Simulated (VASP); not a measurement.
A run of VASP 6.6.1 is set up as follows.

File INCAR:

```
SYSTEM = MgS
ALGO = Normal
EDIFF = 1E-8
ENCUT = 520
GGA = PS
IBRION = 8
ISIF = 2
ISMEAR = 0
LASPH = .True.
LCHARG = .False.
LEPSILON = .True.
LREAL = .False.
LWAVE = .False.
NBANDS = 16
NELM = 60
NSW = 1
PREC = Accurate
SIGMA = 0.01
```

The input KPOINTS:

```
k-points
0
Gamma
  6 6 4
  0 0 0
```

File POSCAR:

```
MgS
1.0
    4.2911050125      0.0000000000      0.0000000000
   -2.1455525062      3.7162059511      0.0000000000
    0.0000000000      0.0000000000      5.2557000703
Mg S
2 2
Direct
    0.3333333333      0.6666666667      0.2500000000
    0.6666666667      0.3333333333      0.7500000000
    0.6666666667      0.3333333333      0.2500000000
    0.3333333333      0.6666666667      0.7500000000
```

Potentials or basis: VASP PAW PBE potentials, release 64 (Mg, S).

The run is started by

```sh
$ cat potpaw_PBE.64/Mg/POTCAR potpaw_PBE.64/S/POTCAR > POTCAR
$ mpirun -np 1 vasp_std > vasp.out
```

(1) Estimate the electronic dielectric tensor (diagonal).

(2) What does it give for the Born charges (mean of the diagonal)?

(3) Estimate the highest phonon frequency at Γ, LO-TO splitting left out.

## Answers

(1) 4.25, 4.25, 4.86.

(2) Mg +2.06; S -2.06 e.

(3) 330 cm⁻¹.

Time and hardware: the PBEsol phonon run behind this took 9.9 min of wall time on one MPI rank of Intel Xeon Platinum 8259CL (Skylake/Cascade Lake). The host was shared with other jobs.
